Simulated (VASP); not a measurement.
Write the native input for VASP 6.6.1 that does the following.

* Task: single point
* Functional: PBE
* Potentials or basis: VASP PAW PBE potentials, release 64 (Nb_sv, Si)
* Cutoff: 520 eV
* k mesh: 14 × 14 × 12
* Occupations: gaussian, width 0.1 eV
* Spin: no spin polarisation
* Dipole correction: no
* Further INCAR settings: ALGO = Normal; EDIFF = 1e-06; NBANDS = 16

The structure of NbSi lies in POSCAR:

```
NbSi
1.0
    2.9373290530      0.0000000000      0.0000000000
    0.0000000000      2.9373290530      0.0000000000
    0.0000000000      0.0000000000      3.6254694114
Nb Si
1 1
Direct
    0.5000000000      0.5000000000      0.5000000000
    0.0000000000      0.0000000000      0.0000000000
```

These files were run (other wordings do the same):

INCAR

```
SYSTEM = NbSi
PREC     = Accurate       ! precision mode
ENCUT    = 520            ! plane-wave cutoff, eV
EDIFF    = 1E-6           ! SCF threshold, eV
ISMEAR   = 0              ! smearing method
SIGMA    = 0.1            ! smearing width, eV
LREAL    = .FALSE.        ! projectors in reciprocal space
LASPH    = .TRUE.         ! aspherical terms in the spheres
NELM     = 80             ! most SCF steps
ALGO     = Normal         ! electronic algorithm
ISIF     = 2              ! what is computed and relaxed
LWAVE    = .FALSE.        ! write WAVECAR
LCHARG   = .FALSE.        ! write CHGCAR
GGA      = PE             ! functional
NBANDS   = 16             ! bands
```

KPOINTS

```
Automatic mesh
0
G
  14 14 12
  0 0 0
```

Potentials or basis: VASP PAW PBE potentials, release 64 (Nb_sv, Si).

Launch:

```sh
$ cat potpaw_PBE.64/Nb_sv/POTCAR potpaw_PBE.64/Si/POTCAR > POTCAR
$ mpirun -np 1 vasp_std > vasp.out
```

It gave:

The pressure is -0.3 GPa.

Wall time 65 s on 1 thread of Intel Xeon 6975P-C, on a shared host, peak memory 0.24 GiB.
